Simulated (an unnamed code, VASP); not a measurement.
Two plane-wave programs on W2N3

The input INCAR:

```
SYSTEM = W2N3
PREC     = Accurate       ! precision mode
ENCUT    = 520            ! plane-wave cutoff, eV
EDIFF    = 1E-6           ! SCF threshold, eV
ISMEAR   = 0              ! smearing method
SIGMA    = 0.15           ! smearing width, eV
LREAL    = .False.        ! projectors in reciprocal space
LASPH    = .True.         ! aspherical terms in the spheres
NELM     = 80             ! most SCF steps
ALGO     = Normal         ! electronic algorithm
ISIF     = 2              ! what is computed and relaxed
LWAVE    = .False.        ! write WAVECAR
LCHARG   = .False.        ! write CHGCAR
GGA      = PE             ! functional
IVDW     = 12             ! dispersion correction
NBANDS   = 54             ! bands
```

Contents of KPOINTS:

```
Automatic mesh
0
Gamma
  18 18 4
  0 0 0
```

Contents of POSCAR:

```
W2N3
1.0
    2.8946962408      0.0000000000      0.0000000000
   -1.4473481204      2.5068804808      0.0000000000
    0.0000000000      0.0000000000     16.5289312668
W N
4 6
Direct
    0.6666666667      0.3333333333      0.1546446963
    0.3333333333      0.6666666667      0.8453553037
    0.3333333333      0.6666666667      0.6546446963
    0.6666666667      0.3333333333      0.3453553037
    0.6666666667      0.3333333333      0.9182231591
    0.3333333333      0.6666666667      0.0817768409
    0.3333333333      0.6666666667      0.4182231591
    0.6666666667      0.3333333333      0.5817768409
    0.6666666667      0.3333333333      0.7500000000
    0.3333333333      0.6666666667      0.2500000000
```

Input for the unnamed code:

```yaml
crystal:
  lattice:
    - [2.8946962408, 0.0, 0.0]
    - [-1.4473481204, 2.5068804808, 0.0]
    - [0.0, 0.0, 16.5289312668]
  atoms:
    - { symbol: W, position: [0.6666666667, 0.3333333333, 0.1546446963] }
    - { symbol: W, position: [0.3333333333, 0.6666666667, 0.8453553037] }
    - { symbol: W, position: [0.3333333333, 0.6666666667, 0.6546446963] }
    - { symbol: W, position: [0.6666666667, 0.3333333333, 0.3453553037] }
    - { symbol: "N", position: [0.6666666667, 0.3333333333, 0.9182231591] }
    - { symbol: "N", position: [0.3333333333, 0.6666666667, 0.0817768409] }
    - { symbol: "N", position: [0.3333333333, 0.6666666667, 0.4182231591] }
    - { symbol: "N", position: [0.6666666667, 0.3333333333, 0.5817768409] }
    - { symbol: "N", position: [0.6666666667, 0.3333333333, 0.75] }
    - { symbol: "N", position: [0.3333333333, 0.6666666667, 0.25] }
basis:
  ecutwfc: 420
kpoints:
  mp_grid: { grid: [18, 18, 4] }
hamiltonian:
  xc: pbe
  dispersion: d3bj
scf:
  occupations: { method: gaussian, width: 0.15 }
output:
  forces: true
  stress: true
  eigenvalues: true
```

Change from the starting cell: strain +0.000 along x and y, +0.080 along z, atoms carried along.

Alike in both runs: task single point; functional PBE; dispersion D3(BJ); k mesh 18 × 18 × 4; occupations gaussian, width 0.15 eV; no spin polarisation.

|  | VASP | unnamed code |
| --- | --- | --- |
| version | VASP 6.6.1 | unnamed code |
| potentials or method | VASP PAW PBE potentials, release 64 (W_sv, N) | scalar-relativistic, plane waves, PAW |
| plane-wave cutoff (eV) | 520 | 420 |
| valence electrons in the cell | 86 | 86 |

The unnamed code gave:

```
gap on the k mesh at the Fermi level (eV)                     : none
pressure (GPa)                                                : -18.2
traceless stress, the component that is largest in VASP (GPa) : -19.21
rms of the force components (eV/Å)                            : 0.801
```

Q: Estimate VASP's values.

A: gap on the k mesh at the Fermi level (eV): none; pressure (GPa): -17.1; traceless stress, the component that is largest in VASP (GPa): -19.15; rms of the force components (eV/Å): 0.762.

Atom by atom the forces differ by 0.048 eV/Å (rms over components). A gap of «none» marks a metal or a gap that the smearing closes.

Neither program's run includes spin-orbit coupling.

Cost of the runs:

|  | unnamed code | VASP |
| --- | --- | --- |
| wall time | 62 s | not given |
| run on | 2 threads | 1 core |
| processor | Intel Xeon at 2.5 GHz (Skylake/Cascade Lake) | Intel Xeon Platinum 8259CL (Skylake/Cascade Lake) |
| launch command | `dft run input.yaml --threads 2 --pin off --max-ram 5120MiB --backend cpu --events-out ev --progress --plain --runs-dir out` | `mpirun -np 1 vasp_std > vasp.out` |

Each run was timed once on a host shared with other jobs, which can slow it. A time includes anything else that the run computed. The unnamed code was a development build. These times show the scale of the cost.
